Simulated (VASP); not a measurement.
Write the native input for VASP 6.6.1 that does the following.

* Task: single point
* Functional: PBE0
* Potentials or basis: VASP PAW PBE potentials, release 64 (S, Mg)
* Cutoff: 520 eV
* k mesh: 6 × 6 × 6
* Occupations: fermi-dirac, width 0.05 eV
* Spin: no spin polarisation
* Dipole correction: no
* Grid for exact exchange (PRECFOCK): Normal
* Further INCAR settings: ALGO = Normal; EDIFF = 1e-06; NBANDS = 11
* Share of exact exchange: 0.25

The system is MgS.

```
CELL_PARAMETERS angstrom
0.00000 2.65268 2.65268
2.65268 0.00000 2.65268
2.65268 2.65268 0.00000
ATOMIC_POSITIONS crystal
S 0.50000 0.50000 0.50000
Mg 0.00000 0.00000 0.00000
```

The input as run:

POSCAR

```
MgS
1.0
    0.0000000000      2.6526756995      2.6526756995
    2.6526756995      0.0000000000      2.6526756995
    2.6526756995      2.6526756995      0.0000000000
S Mg
1 1
Direct
    0.5000000000      0.5000000000      0.5000000000
    0.0000000000      0.0000000000      0.0000000000
```

INCAR.step1

```
PREC = Accurate
ENCUT = 520
EDIFF = 1E-5
ISMEAR = -1
SIGMA = 0.05
LREAL = F
LASPH = T
NELM = 60
ALGO = Normal
ISIF = 2
LWAVE = T
LCHARG = F
NBANDS = 11
GGA = PE
```

INCAR.step2

```
PREC = Accurate
ENCUT = 520
EDIFF = 1E-6
ISMEAR = -1
SIGMA = 0.05
LREAL = F
LASPH = T
NELM = 60
ALGO = Normal
ISIF = 2
LWAVE = F
LCHARG = F
GGA = PE
LHFCALC = T
AEXX = 0.25
PRECFOCK = Normal
NBANDS = 11
ISTART = 1
```

KPOINTS

```
Automatic mesh
0
Gamma
  6 6 6
```

Potentials or basis: VASP PAW PBE potentials, release 64 (S, Mg).

The run is started by

```sh
$ cat potpaw_PBE.64/S/POTCAR potpaw_PBE.64/Mg/POTCAR > POTCAR
$ cp INCAR.step1 INCAR
$ mpirun -np 1 vasp_std > vasp.out
$ cp INCAR.step2 INCAR
$ mpirun -np 1 vasp_std > vasp.out
```

It gave:

* Pressure: -4.8 GPa
* Band gap on the k mesh: 4.34 eV (least direct gap 5.03 eV)

Caveat: the cell stands under tension; the PAW data sets were made with another functional, which shifts forces and pressure a little.

It took 6.4 min on 1 thread of Intel(R) Xeon(R) 6975P-C (Granite Rapids), on a shared host, peak memory 0.17 GiB.
